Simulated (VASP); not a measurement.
# Cu (I4/mmm) in VASP: notebook

Cu is run at these levels: r2SCAN; tasks: single point.

Program: VASP 6.6.1. These are calculated values, not measurements. Logs are shortened: lines on timing, memory, paths and dates and some standing lists are left out, and cuts for length are marked.

**1. The cell of the first run**

It takes space group I4/mmm (No. 139, tetragonal). Conventional cell: a = 2.595 Å, b = 2.595 Å, c = 3.507 Å, α = 90.00°, β = 90.00°, γ = 90.00°. Cu (site symmetry 4/mmm) has 12 Cu at 2.54 to 2.59 Å within 3.3 Å.

**2. Single point, r2SCAN (strain +0.015 along x and y, -0.030 along z)**

POSCAR

```
Cu
1.0
    0.0000000000      1.8346125000      1.7532750000
    1.8346125000      0.0000000000      1.7532750000
    1.8346125000      1.8346125000      0.0000000000
Cu
1
Direct
    0.0000000000      0.0000000000      0.0000000000
```

INCAR.step1

```
SYSTEM = Cu
PREC = Accurate
ENCUT = 520
ISMEAR = 0
SIGMA = 0.15
LREAL = .FALSE.
LASPH = .TRUE.
NELM = 80
NBANDS = 12
GGA = PE
ALGO = Normal
EDIFF = 1E-4
LWAVE = .TRUE.
LCHARG = .FALSE.
```

INCAR.step2

```
SYSTEM = Cu
PREC = Accurate
ENCUT = 520
EDIFF = 1E-7
ISMEAR = 0
SIGMA = 0.15
LREAL = .FALSE.
LASPH = .TRUE.
NELM = 80
ALGO = Normal
ISIF = 2
LWAVE = .FALSE.
LCHARG = .TRUE.
METAGGA = R2SCAN
LMIXTAU = .TRUE.
LELF = .TRUE.
LVHAR = .TRUE.
NBANDS = 12
ISTART = 1
```

KPOINTS

```
regular mesh
0
G
  22 22 22
  0 0 0
```

Potentials or basis: VASP PAW PBE potentials, release 64 (Cu).

Command:

```bash
$ cat potpaw_PBE.64/Cu/POTCAR > POTCAR
$ cp INCAR.step1 INCAR
$ mpirun -np 1 vasp_std > vasp.out
$ cp INCAR.step2 INCAR
$ mpirun -np 1 vasp_std > vasp.out
```

OUTCAR:

```text
SYSTEM = Cu
   PREC = Accurate
   ENCUT = 520
   EDIFF = 1E-7
   ISMEAR = 0
   LREAL = .FALSE.
   LASPH = .TRUE.
   NELM = 80
   ISIF = 2
   METAGGA = R2SCAN
   ISTART = 1

 ion  position               nearest neighbor table
   1  0.000  0.000  0.000-

  LATTYP: Found a body centered tetragonal cell.
 ALAT       =     2.5945338792
 C/A-ratio  =     1.3515144389

  Lattice vectors:

 A1 = (   0.0000000000,  -1.8346125000,  -1.7532750000)
 A2 = (   0.0000000000,   1.8346125000,  -1.7532750000)
 A3 = (   1.8346125000,   0.0000000000,   1.7532750000)

Analysis of symmetry for initial positions (statically):
=====================================================================
 Subroutine PRICEL returns:
 Original cell was already a primitive cell.

 Routine SETGRP: Setting up the symmetry group for a
 body centered tetragonal supercell.

 Subroutine GETGRP returns: Found 16 space group operations
 (whereof 16 operations were pure point group operations)
 out of a pool of 16 trial point group operations.

The static configuration has the point symmetry D_4h.

Analysis of symmetry for dynamics (positions and initial velocities):
=====================================================================
 Subroutine PRICEL returns:
 Original cell was already a primitive cell.

 Routine SETGRP: Setting up the symmetry group for a
 body centered tetragonal supercell.

 Subroutine GETGRP returns: Found 16 space group operations
 (whereof 16 operations were pure point group operations)
 out of a pool of 16 trial point group operations.

The dynamic configuration has the point symmetry D_4h.

 Subroutine INISYM returns: Found 16 space group operations
 (whereof 16 operations are pure point group operations),
 and found     1 'primitive' translations

----------------------------------------------------------------------------------------

                                     Primitive cell

  volume of cell :      11.8024

  direct lattice vectors                    reciprocal lattice vectors
     0.000000000  1.834612500  1.753275000    -0.272537116  0.272537116  0.285180591
     1.834612500  0.000000000  1.753275000     0.272537116 -0.272537116  0.285180591
     1.834612500  1.834612500  0.000000000     0.272537116  0.272537116 -0.285180591

  length of vectors
     2.537671423  2.537671423  2.594533879     0.479458996  0.479458996  0.479458996

  position of ions in fractional coordinates (direct lattice)
     0.000000000  0.000000000  0.000000000

  ion indices of the primitive-cell ions
   primitive index   ion index
                 1           1

----------------------------------------------------------------------------------------

 KPOINTS: regular mesh

Automatic generation of k-mesh.
 Grid dimensions read from file:
 generate k-points for:   22   22   22

 Generating k-lattice:

  Cartesian coordinates                     Fractional coordinates (reciprocal lattice)
    -0.012388051  0.012388051  0.012962754     0.045454545  0.000000000  0.000000000
     0.012388051 -0.012388051  0.012962754     0.000000000  0.045454545  0.000000000
     0.012388051  0.012388051 -0.012962754    -0.000000000 -0.000000000  0.045454545

  Length of vectors
     0.021793591  0.021793591  0.021793591

  Shift w.r.t. Gamma in fractional coordinates (k-lattice)
     0.000000000  0.000000000  0.000000000

 Subroutine IBZKPT returns following result:
 ===========================================

 Found    834 irreducible k-points:

 Following reciprocal coordinates:
            Coordinates               Weight
  0.000000  0.000000  0.000000      1.000000
  0.045455  0.000000  0.000000      8.000000
  0.090909  0.000000  0.000000      8.000000
  0.136364  0.000000  0.000000      8.000000
  0.181818 -0.000000  0.000000      8.000000
  0.227273  0.000000  0.000000      8.000000
[... 16 lines left out ...]
  0.500000  0.045455  0.000000      8.000000
 -0.454545  0.045455  0.000000      8.000000
 [... further k-points ...]
   k-points           NKPTS =    834   k-points in BZ     NKDIM =    834   number of bands    NBANDS=     12
   number of dos      NEDOS =    301   number of ions     NIONS =      1
   total plane-waves  NPLWV =   8000
   dimension x,y,z NGX =    20 NGY =   20 NGZ =   20
   dimension x,y,z NGXF=    40 NGYF=   40 NGZF=   40
   ions per type =               1
   NGX,Y,Z   is equivalent  to a cutoff of  13.10, 13.10, 12.82 a.u.
   NGXF,Y,Z  is equivalent  to a cutoff of  26.20, 26.20, 25.63 a.u.
 SYSTEM =  Cu
   PREC   = accura    normal or accurate (medium, high low for compatibility)
   ISTART =      1    job   : 0-new  1-cont  2-samecut
   ICHARG =      0    charge: 1-file 2-atom 10-const
   ISPIN  =      1    spin polarized calculation?
   LNONCOLLINEAR =      F non collinear calculations
   LSORBIT =      F    spin-orbit coupling
   LASPH  =      T    aspherical Exc in radial PAW
   ENCUT  =  520.0 eV  38.22 Ry    6.18 a.u.   4.72  4.72  4.82*2*pi/ulx,y,z
   NELM   =     80;   NELMIN=  2; NELMDL=  0     # of ELM steps
   EDIFF  = 0.1E-06   stopping-criterion for ELM
   LREAL  =      F    real-space projection
   EDIFFG = 0.1E-05   stopping-criterion for IOM
   NSW    =      0    number of steps for IOM
   IBRION =     -1    ionic relax: 0-MD 1-quasi-New 2-CG
   NFREE  =      0    steps in history (QN), initial steepest desc. (CG)
   ISIF   =      2    stress and relaxation
   ISYM   =      2    0-nonsym 1-usesym 2-fastsym
   POTIM  = 0.5000    time-step for ionic-motion
   TEBEG  =    0.0;   TEEND  =   0.0 temperature during run
   PSTRESS=    0.0 pullay stress
   NELECT =      11.0000    total number of electrons
   NUPDOWN=      -1.0000    fix difference up-down
   EMIN   =  10.00;   EMAX   =-10.00  energy-range for DOS
   EFERMI =   0.00;   METHOD = LEGACY
   ISMEAR =     0;   SIGMA  =   0.15  broadening in eV -4-tet -1-fermi 0-gaus
   EFERMI_NEDOS =   21; number of points for ismear=-14 and -15
   IALGO  =     38    algorithm
   IMIX   =      4    mixing-type and parameters
     AMIX     =   0.40;   BMIX     =  1.00
     AMIX_MAG =   1.60;   BMIX_MAG =  1.00
  volume/ion in A,a.u.               =      11.80        79.65
  Fermi-wavevector in a.u.,A,eV,Ry     =   1.599126  3.021911 34.792893  2.557206
  Thomas-Fermi vector in A             =   2.696468
   LORBIT       =      0    0 simple, 1 ext, 2 COOP (PROOUT), +10 PAW based schemes
   METAGGA = R2SCAN    functional components
   LHFCALC =     F    Hartree Fock is set to
   AEXX    =    0.0000 exact exchange contribution
   IVDW    =     0    specifies the selected vdW correction
   LEPSILON=     F    determine dielectric tensor
   LRPA    =     F    only Hartree local field effects (RPA)
 non-spin polarized calculation
 Gauss-broadening in eV      SIGMA  =   0.15
  energy-cutoff  :      520.00
  volume of cell :       11.80
 maximum number of plane-waves:       330
   NGX =  9   NGY =  9   NGZ =  9

 number of electron      11.0000005 magnetization

 Free energy of the ion-electron system (eV)
  ---------------------------------------------------
  ext. energy  EPLUGINS =         0.00000000
  ---------------------------------------------------
  free energy    TOTEN  =       -10.82276201 eV

  energy without entropy =      -10.82016831  energy(sigma->0) =      -10.82146516

 E-fermi :   7.4043     XC(G=0): -13.7486

 val. band max:        7.3831352487   @ k =   0.5000   0.3182   0.1818
 cond. band min:       7.4060941691   @ k =   0.5000   0.2727   0.1364
 fundamental gap:      0.0229589204
 Fermi energy:         7.4042930425

 k-point     1 :       0.0000    0.0000    0.0000
  band No.  band energies     occupation
      1      -2.2665      2.00000
      2       4.2025      2.00000
      3       4.2026      2.00000
      4       4.4141      2.00000
      5       4.9736      2.00000
      6       5.1837      2.00000
      7      30.8371      0.00000
      8      33.7758      0.00000
      9      33.7761      0.00000
     10      34.0064      0.00000
     11      36.1680      0.00000
     12      36.2876      0.00000

 k-point     2 :       0.0455    0.0000    0.0000
  band No.  band energies     occupation
      1      -2.1881      2.00000
      2       4.1973      2.00000
      3       4.2173      2.00000
      4       4.4170      2.00000
      5       4.9695      2.00000
      6       5.1761      2.00000
      7      30.4436      0.00000
      8      32.6411      0.00000
      9      33.4723      0.00000
     10      33.6588      0.00000
     11      36.5986      0.00000
     12      36.6912      0.00000

 k-point     3 :       0.0909    0.0000    0.0000
  band No.  band energies     occupation
      1      -1.9545      2.00000
      2       4.1727      2.00000
      3       4.2569      2.00000
      4       4.4342      2.00000
      5       4.9617      2.00000
      6       5.1567      2.00000
      7      28.7666      0.00000
      8      31.7913      0.00000
      9      32.8662      0.00000
     10      33.1234      0.00000
     11      37.4782      0.00000
     12      37.5544      0.00000
[... 286 lines left out ...]
 k-point    23 :       0.5000    0.0455    0.0000
  band No.  band energies     occupation
      1       2.2105      2.00000
      2       4.1378      2.00000
      3       4.3061      2.00000
      4       5.3349      2.00000
      5       5.7203      2.00000
      6       6.6890      2.00000
      7      11.4641      0.00000
      8      28.7161      0.00000
      9      29.1235      0.00000
     10      30.6969      0.00000
     11      33.6146      0.00000
     12      34.8980      0.00000

 k-point    24 :      -0.4545    0.0455    0.0000
  band No.  band energies     occupation
      1       2.1922      2.00000
      2       4.1397      2.00000
      3       4.3085      2.00000
      4       5.3310      2.00000
      5       5.6868      2.00000
      6       6.5403      2.00000
      7      11.7151      0.00000
      8      28.8253      0.00000
      9      29.5290      0.00000
     10      30.2127      0.00000
     11      33.3181      0.00000
     12      35.1049      0.00000

 [... further k-points ...]

------------------------ aborting loop because EDIFF is reached ----------------------------------------

  FORCE on cell =-STRESS in cart. coord.  units (eV):
  Direction    XX          YY          ZZ          XY          YZ          ZX
  --------------------------------------------------------------------------------------
  -------------------------------------------------------------------------------------
  Total       -0.3538928     -0.3538928     -0.1921415      0.0000000      0.0000000     -0.0000000
  in kB      -48.0411706    -48.0411706    -26.0833282      0.0000000      0.0000000     -0.0000000
  external PRESSURE =     -40.7218898 kB  Pullay stress =       0.0000000 kB

 VOLUME and BASIS-vectors are now :
 -----------------------------------------------------------------------------
  energy-cutoff  :      520.00
  volume of cell :       11.80
      direct lattice vectors                 reciprocal lattice vectors
     0.000000000  1.834612500  1.753275000    -0.272537116  0.272537116  0.285180591
     1.834612500  0.000000000  1.753275000     0.272537116 -0.272537116  0.285180591
     1.834612500  1.834612500  0.000000000     0.272537116  0.272537116 -0.285180591

 POSITION                                       TOTAL-FORCE (eV/Angst)
 -----------------------------------------------------------------------------------
      0.00000      0.00000      0.00000        -0.000000      0.000000     -0.000000
 -----------------------------------------------------------------------------------
    total drift:                                0.000000      0.000000      0.000000

  FREE ENERGIE OF THE ION-ELECTRON SYSTEM (eV)
  ---------------------------------------------------
  free  energy   TOTEN  =       -10.8227620128 eV

  energy  without entropy=      -10.8201683075  energy(sigma->0) =      -10.82146516
```

Wall time 4.7 min (1 thread of Intel Xeon Platinum 8488C (Sapphire Rapids), shared host); peak memory 0.22 GiB.

What came out:

```
Free energy            : -10.8228 eV
Pressure               : -4.1 GPa
Band gap on the k mesh : zero (an odd number of electrons rules out a gap without spin polarisation)
```

Caveat: the cell differs from its parent crystal (strain +0.015 along x and y, -0.030 along z); the cell stands under tension; the PAW data sets were made with another functional, which shifts forces and pressure a little.

**3. Single point, r2SCAN (strain +0.000 along x and y, +0.015 along z)**

POSCAR

```
Cu
1.0
    0.0000000000      1.8075000000      1.8346125000
    1.8075000000      0.0000000000      1.8346125000
    1.8075000000      1.8075000000      0.0000000000
Cu
1
Direct
    0.0000000000      0.0000000000      0.0000000000
```

INCAR.step1

```
ALGO = Normal
EDIFF = 1E-4
ENCUT = 520
GGA = PE
ISMEAR = 0
LASPH = True
LCHARG = False
LREAL = False
LWAVE = True
NBANDS = 12
NELM = 60
PREC = Accurate
SIGMA = 0.15
```

INCAR.step2

```
ALGO = Normal
EDIFF = 1E-7
ENCUT = 520
ISIF = 2
ISMEAR = 0
ISTART = 1
LASPH = True
LCHARG = True
LELF = True
LMIXTAU = True
LREAL = False
LVHAR = True
LWAVE = False
METAGGA = R2SCAN
NBANDS = 12
NELM = 60
PREC = Accurate
SIGMA = 0.15
```

KPOINTS

```
k-points
0
Gamma
  22 22 22
```

Potentials or basis: VASP PAW PBE potentials, release 64 (Cu).

Command:

```bash
$ cat potpaw_PBE.64/Cu/POTCAR > POTCAR
$ cp INCAR.step1 INCAR
$ mpirun -np 1 vasp_std > vasp.out
$ cp INCAR.step2 INCAR
$ mpirun -np 1 vasp_std > vasp.out
```

Wall time 4.4 min (1 thread of Intel Xeon Platinum 8488C (Sapphire Rapids), shared host); peak memory 0.23 GiB.

The run converged. Its results:

```yaml
Free_energy: -10.8193 eV
Pressure: -6.2 GPa
Band_gap_on_the_k_mesh: zero (an odd number of electrons rules out a gap without spin polarisation)
```

Stress tensor (GPa, compression positive):
```
-5.91  0.00  0.00
 0.00 -5.91  0.00
 0.00  0.00 -6.76
```

Levels at points of the mesh, in eV from the Fermi level:
```tsv
k point	band 4	band 5	band 6	band 7	band 8	band 9
(0.00, 0.00, 0.00)	-3.06	-2.32	-2.25	23.27	26.14	26.20
(0.50, 0.00, 0.00)	-1.73	-1.70	-0.99	3.90	21.69	22.76
(0.50, 0.50, 0.00)	-1.56	-1.56	1.39	7.07	13.89	13.89
(0.50, 0.00, 0.50)	-1.58	-1.53	1.72	7.47	13.52	13.54
```

Caveat: the cell differs from its parent crystal (strain +0.000 along x and y, +0.015 along z); the cell stands under tension; the PAW data sets were made with another functional, which shifts forces and pressure a little.

(Part 1 of 2 ends here.)

The gap in the log of VASP goes by the Fermi energy; the results here count the filled bands.